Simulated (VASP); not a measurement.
# NiO (Fm-3m) in VASP: relaxation of cell and atoms with PBEsol

Aim: the relaxation of cell and atoms of NiO with PBEsol.

Program: VASP 6.6.1. These are calculated values, not measurements. Logs are shortened: lines on timing, memory, paths and dates and some standing lists are left out, and cuts for length are marked.

**1. The cell of the first run**

It takes space group Fm-3m (No. 225, cubic). The conventional cell has a = 4.172 Å, b = 4.172 Å, c = 4.172 Å, α = 90.00°, β = 90.00°, γ = 90.00°. Ni (site symmetry m-3m) has 6 O at 2.09 Å within 2.8 Å. O (site symmetry m-3m) has 6 Ni at 2.09 Å within 2.8 Å.

**2. Relaxation of cell and atoms, PBEsol, collinear spin, ferromagnetic start**

INCAR

```
PREC     = Accurate       # precision mode
ENCUT    = 600            # plane-wave cutoff, eV
EDIFF    = 1E-7           # SCF threshold, eV
ISMEAR   = 0              # smearing method
SIGMA    = 0.1            # smearing width, eV
LREAL    = F              # projectors in reciprocal space
LASPH    = T              # aspherical terms in the spheres
NELM     = 200            # most SCF steps
ALGO     = Normal         # electronic algorithm
ISIF     = 3              # what is computed and relaxed
LWAVE    = F              # write WAVECAR
LCHARG   = F              # write CHGCAR
ISPIN    = 2              # spin polarisation
MAGMOM   = 1.42 1.42 1.42 0.28 0.28 0.28 # initial moments
LORBIT   = 11             # projections on sites
LMAXMIX  = 4              # l up to which the mixer works
GGA      = PS             # functional
IBRION   = 2              # ionic algorithm
NSW      = 100            # ionic steps
EDIFFG   = -0.005         # ionic threshold
GGA_COMPAT= F            
NELMIN   = 4            
KPAR     = 4
```

KPOINTS

```
regular mesh
0
Gamma
  12 12 6
```

POSCAR

```
NiO
1.0
    2.9499100000      0.0000000000      0.0000000000
   -1.4749550000      2.5546970000      0.0000000000
    0.0000000000      0.0000000000      7.2257750000
Ni O
3 3
Direct
    0.0000000000      0.0000000000      0.0000000000
    0.3333333300      0.6666666700      0.3333333300
    0.6666666700      0.3333333300      0.6666666700
    0.6666666700      0.3333333300      0.1666666700
    0.0000000000      0.0000000000      0.5000000000
    0.3333333300      0.6666666700      0.8333333300
```

Potentials or basis: VASP PAW PBE potentials, release 64 (Ni, O).

Started as:

```console
$ cat potpaw_PBE.64/Ni/POTCAR potpaw_PBE.64/O/POTCAR > POTCAR
$ mpirun -np 4 vasp_std > vasp.out
```

OUTCAR:

```text
PREC = Accurate
   ENCUT = 600
   EDIFF = 1E-7
   ISMEAR = 0
   LREAL = F
   LASPH = T
   NELM = 200
   ISIF = 3
   ISPIN = 2
   LORBIT = 11
   GGA = PS
   IBRION = 2
   NSW = 100
   EDIFFG = -0.005
   NELMIN = 4

 ion  position               nearest neighbor table
   1  0.000  0.000  0.000-   4 2.09   6 2.09   4 2.09   6 2.09   4 2.09   6 2.09   2 2.95   3 2.95
                             2 2.95   3 2.95   3 2.95   2 2.95
   2  0.333  0.667  0.333-   4 2.09   4 2.09   4 2.09   5 2.09   5 2.09   5 2.09   1 2.95   1 2.95
                             1 2.95   3 2.95   3 2.95   3 2.95
   3  0.667  0.333  0.667-   6 2.09   6 2.09   6 2.09   5 2.09   5 2.09   5 2.09   1 2.95   1 2.95
                             1 2.95   2 2.95   2 2.95   2 2.95
   4  0.667  0.333  0.167-   2 2.09   2 2.09   2 2.09   1 2.09   1 2.09   1 2.09
   5  0.000  0.000  0.500-   2 2.09   3 2.09   3 2.09   2 2.09   3 2.09   2 2.09
   6  0.333  0.667  0.833-   3 2.09   3 2.09   3 2.09   1 2.09   1 2.09   1 2.09

  LATTYP: Found a hexagonal cell.
 ALAT       =     2.9499100000
 C/A-ratio  =     2.4494899844

  Lattice vectors:

 A1 = (   2.9499100000,   0.0000000000,   0.0000000000)
 A2 = (  -1.4749550000,   2.5546970000,   0.0000000000)
 A3 = (   0.0000000000,   0.0000000000,   7.2257750000)

Analysis of symmetry for initial positions (statically):
=====================================================================
 Subroutine PRICEL returns following result:

  LATTYP: Found a face centered cubic cell.
 ALAT       =     4.1718029626
[... 12 lines left out ...]
 Subroutine GETGRP returns: Found 12 space group operations
 (whereof 12 operations were pure point group operations)
 out of a pool of 24 trial point group operations.

The static configuration has the point symmetry D_3d.

Analysis of symmetry for dynamics (positions and initial velocities):
=====================================================================
 Subroutine PRICEL returns following result:

  LATTYP: Found a face centered cubic cell.
 ALAT       =     4.1718029626
[... 12 lines left out ...]
 Subroutine GETGRP returns: Found 12 space group operations
 (whereof 12 operations were pure point group operations)
 out of a pool of 24 trial point group operations.

The dynamic configuration has the point symmetry D_3d.

Analysis of structural, dynamic, and magnetic symmetry:
=====================================================================
 Subroutine PRICEL returns following result:

  LATTYP: Found a face centered cubic cell.
 ALAT       =     4.1718029626
[... 12 lines left out ...]
 Subroutine GETGRP returns: Found 12 space group operations
 (whereof 12 operations were pure point group operations)
 out of a pool of 24 trial point group operations.

The overall configuration has the point symmetry D_3d.

 Subroutine INISYM returns: Found 12 space group operations
 (whereof 12 operations are pure point group operations),
 and found     3 'primitive' translations

----------------------------------------------------------------------------------------

                                     Primitive cell

  volume of cell :      18.1515

  direct lattice vectors                    reciprocal lattice vectors
     1.474954985 -0.851565658  2.408591643     0.338993403 -0.195717921  0.138393460
    -0.000000015  1.703131342  2.408591643    -0.000000000  0.391435853  0.138393460
    -1.474954971 -0.851565684  2.408591715    -0.338993393 -0.195717927  0.138393460

  length of vectors
     2.949910165  2.949910180  2.949910224     0.415180420  0.415180415  0.415180415

  position of ions in fractional coordinates (direct lattice)
     0.000000000  0.000000000  0.000000000
     0.500000030  0.500000000  0.500000000

  ion indices of the primitive-cell ions
   primitive index   ion index
                 1           1
                 2           4

----------------------------------------------------------------------------------------

 KPOINTS: regular mesh

Automatic generation of k-mesh.
 Grid dimensions read from file:
 generate k-points for:   12   12    6

 Generating k-lattice:

  Cartesian coordinates                     Fractional coordinates (reciprocal lattice)
     0.028249449  0.016309827  0.000000000     0.083333333  0.000000000  0.000000000
     0.000000000  0.032619654  0.000000000     0.000000000  0.083333333  0.000000000
     0.000000000  0.000000000  0.023065577     0.000000000  0.000000000  0.166666667

  Length of vectors
     0.032619654  0.032619654  0.023065577

  Shift w.r.t. Gamma in fractional coordinates (k-lattice)
     0.000000000  0.000000000  0.000000000

 Subroutine IBZKPT returns following result:
 ===========================================

 Found    100 irreducible k-points:

 Following reciprocal coordinates:
            Coordinates               Weight
  0.000000  0.000000  0.000000      1.000000
  0.083333  0.000000  0.000000      6.000000
  0.166667  0.000000  0.000000      6.000000
  0.250000  0.000000  0.000000      6.000000
  0.333333 -0.000000  0.000000      6.000000
  0.416667  0.000000  0.000000      6.000000
[... 16 lines left out ...]
  0.166667  0.000000  0.166667      6.000000
  0.000000  0.166667  0.166667      6.000000
 [... further k-points ...]
   k-points           NKPTS =    100   k-points in BZ     NKDIM =    100   number of bands    NBANDS=     31
   number of dos      NEDOS =    301   number of ions     NIONS =      6
   total plane-waves  NPLWV =  34560
   dimension x,y,z NGX =    24 NGY =   24 NGZ =   60
   dimension x,y,z NGXF=    48 NGYF=   48 NGZF=  120
   ions per type =               3   3
   NGX,Y,Z   is equivalent  to a cutoff of  13.53, 13.53, 13.80 a.u.
   NGXF,Y,Z  is equivalent  to a cutoff of  27.05, 27.05, 27.61 a.u.
 SYSTEM =  unknown system
   PREC   = accura    normal or accurate (medium, high low for compatibility)
   ISTART =      0    job   : 0-new  1-cont  2-samecut
   ICHARG =      2    charge: 1-file 2-atom 10-const
   ISPIN  =      2    spin polarized calculation?
   LNONCOLLINEAR =      F non collinear calculations
   LSORBIT =      F    spin-orbit coupling
   LASPH  =      T    aspherical Exc in radial PAW
   ENCUT  =  600.0 eV  44.10 Ry    6.64 a.u.   5.89  5.89 14.43*2*pi/ulx,y,z
   NELM   =    200;   NELMIN=  4; NELMDL= -5     # of ELM steps
   EDIFF  = 0.1E-06   stopping-criterion for ELM
   LREAL  =      F    real-space projection
   EDIFFG = -.5E-02   stopping-criterion for IOM
   NSW    =    100    number of steps for IOM
   IBRION =      2    ionic relax: 0-MD 1-quasi-New 2-CG
   NFREE  =      1    steps in history (QN), initial steepest desc. (CG)
   ISIF   =      3    stress and relaxation
   ISYM   =      2    0-nonsym 1-usesym 2-fastsym
   POTIM  = 0.5000    time-step for ionic-motion
   TEBEG  =    0.0;   TEEND  =   0.0 temperature during run
   PSTRESS=    0.0 pullay stress
   NELECT =      48.0000    total number of electrons
   NUPDOWN=      -1.0000    fix difference up-down
   EMIN   =  10.00;   EMAX   =-10.00  energy-range for DOS
   EFERMI =   0.00;   METHOD = LEGACY
   ISMEAR =     0;   SIGMA  =   0.10  broadening in eV -4-tet -1-fermi 0-gaus
   EFERMI_NEDOS =   21; number of points for ismear=-14 and -15
   IALGO  =     38    algorithm
   IMIX   =      4    mixing-type and parameters
     AMIX     =   0.40;   BMIX     =  1.00
     AMIX_MAG =   1.60;   BMIX_MAG =  1.00
  volume/ion in A,a.u.               =       9.08        61.25
  Fermi-wavevector in a.u.,A,eV,Ry     =   1.569680  2.966265 33.523318  2.463894
  Thomas-Fermi vector in A             =   2.671526
   LORBIT       =     11    0 simple, 1 ext, 2 COOP (PROOUT), +10 PAW based schemes
   GGA     = PS    functional components
   LHFCALC =     F    Hartree Fock is set to
   AEXX    =    0.0000 exact exchange contribution
   IVDW    =     0    specifies the selected vdW correction
   LEPSILON=     F    determine dielectric tensor
   LRPA    =     F    only Hartree local field effects (RPA)
 conjugate gradient relaxation of ions
 spin polarized calculation
 Gauss-broadening in eV      SIGMA  =   0.10
  energy-cutoff  :      600.00
  volume of cell :       54.45
 maximum number of plane-waves:      1844
   NGX = 11   NGY = 11   NGZ = 29

--------------------------------------- Ionic step        1  -------------------------------------------

 number of electron      48.0000027 magnetization       4.2237764

 Free energy of the ion-electron system (eV)
  ---------------------------------------------------
  ext. energy  EPLUGINS =         0.00000000
  ---------------------------------------------------
  free energy    TOTEN  =       -37.15366535 eV

  energy without entropy =      -37.12976947  energy(sigma->0) =      -37.14171741

------------------------ aborting loop because EDIFF is reached ----------------------------------------

  FORCE on cell =-STRESS in cart. coord.  units (eV):
  Direction    XX          YY          ZZ          XY          YZ          ZX
  --------------------------------------------------------------------------------------
  -------------------------------------------------------------------------------------
  Total       -2.5337968     -2.5337968     -2.5515344      0.0000000      0.0000000      0.0000000
  in kB      -74.5503640    -74.5503641    -75.0722457      0.0000000      0.0000000      0.0000000
  external PRESSURE =     -74.7243246 kB  Pullay stress =       0.0000000 kB
[... 227 lines left out ...]
--------------------------------------- Ionic step        7  -------------------------------------------

 number of electron      47.9999975 magnetization       2.2637280

 Free energy of the ion-electron system (eV)
  ---------------------------------------------------
  ext. energy  EPLUGINS =         0.00000000
  ---------------------------------------------------
  free energy    TOTEN  =       -37.20841330 eV

  energy without entropy =      -37.18340696  energy(sigma->0) =      -37.19591013

 E-fermi :   8.5684     XC(G=0): -13.2770

 val. band max:        8.5667776722   @ k =   0.4167   0.0000   0.5000
 cond. band min:       8.5686400281   @ k =   0.3333   0.2500   0.5000
 fundamental gap:      0.0018623559
 Fermi energy:         8.5684082589

 spin component 1

 k-point     1 :       0.0000    0.0000    0.0000
  band No.  band energies     occupation
      1     -12.4053      1.00000
      2     -11.2995      1.00000
      3     -11.2995      1.00000
      4       0.8051      1.00000
      5       0.8051      1.00000
      6       2.9076      1.00000
[... 805 lines left out ...]
     30      15.4128      0.00000
     31      19.1134      0.00000

 [... further k-points ...]

 spin component 2

 k-point     1 :       0.0000    0.0000    0.0000
  band No.  band energies     occupation
      1     -12.2445      1.00000
      2     -11.1283      1.00000
      3     -11.1283      1.00000
      4       0.9685      1.00000
      5       0.9685      1.00000
      6       3.3141      1.00000
[... 840 lines left out ...]
  FREE ENERGIE OF THE ION-ELECTRON SYSTEM (eV)
  ---------------------------------------------------
  free  energy   TOTEN  =       -37.2084132971 eV

  energy  without entropy=      -37.1834069560  energy(sigma->0) =      -37.19591013

 reached required accuracy - stopping structural energy minimisation

 total charge

# of ion       s       p       d       tot
------------------------------------------
    1        0.351   0.443   8.368   9.162
    2        0.351   0.443   8.368   9.162
    3        0.351   0.443   8.368   9.162
    4        1.560   3.384   0.000   4.943
    5        1.560   3.384   0.000   4.943
    6        1.560   3.384   0.000   4.943
--------------------------------------------------
tot          5.732  11.481  25.103  42.316

 magnetization (x)

# of ion       s       p       d       tot
------------------------------------------
    1        0.008   0.009   0.626   0.643
    2        0.008   0.009   0.626   0.643
    3        0.008   0.009   0.626   0.643
    4        0.016   0.078   0.000   0.093
    5        0.016   0.078   0.000   0.093
    6        0.016   0.078   0.000   0.093
--------------------------------------------------
tot          0.070   0.261   1.878   2.209
```

It took 18 min on 4 MPI ranks of Oxide Virtual Turin-like, shared host; peak memory 0.4 GiB.

Results:

- Free energy: -37.2084 eV
- Relaxed volume: 8.61 Å³/atom
- Relaxed cell: a = 2.899 Å, b = 2.899 Å, c = 7.099 Å, α = 90.00°, β = 90.00°, γ = 120.00°
- Space group after relaxing (to 0.1 Å): Fm-3m (No. 225)
- Energy gained by relaxing: 9.1 meV/atom
- Ionic steps: 7
- Pressure after relaxing: 0.0 GPa
- Net moment: 2.26 μB per cell
- Site moments: Ni +0.64; O +0.09 μB
- Valence electrons inside the program's atomic spheres: Ni 9.16; O 4.94

Stress tensor (GPa, compression positive):
```
 0.01  0.00  0.00
 0.00  0.01  0.00
 0.00  0.00 -0.07
```

The path:
| step | energy change (eV) | largest force (eV/Å) | pressure (GPa) | volume (Å³) |
| --- | --- | --- | --- | --- |
| 1 | 0.0000 | 0.0000 | -7.47 | 54.45 |
| 2 | -0.0517 | 0.0000 | 2.16 | 51.19 |
| 3 | -0.0535 | 0.0000 | -1.28 | 51.96 |
| 4 | -0.0547 | 0.0000 | -0.05 | 51.67 |
| 5 | -0.0547 | 0.0000 | 0.20 | 51.62 |
| 6 | -0.0547 | 0.0000 | -0.18 | 51.70 |
| 7 | -0.0547 | 0.0000 | -0.01 | 51.66 |

Final structure:
```
Ni O
1.0
     2.89887    0.00000    0.00000
    -1.44943    2.51049    0.00000
     0.00000    0.00000    7.09883
Ni O
3 3
Direct
  0.00000 0.00000 0.00000
  0.33333 0.66667 0.33333
  0.66667 0.33333 0.66667
  0.66667 0.33333 0.16667
  0.00000 0.00000 0.50000
  0.33333 0.66667 0.83333
```

Caveat: the PAW data sets were made with another functional, which shifts forces and pressure a little; semilocal functionals often make such compounds metallic where correlation or magnetic order opens a gap, which also shifts bond lengths.
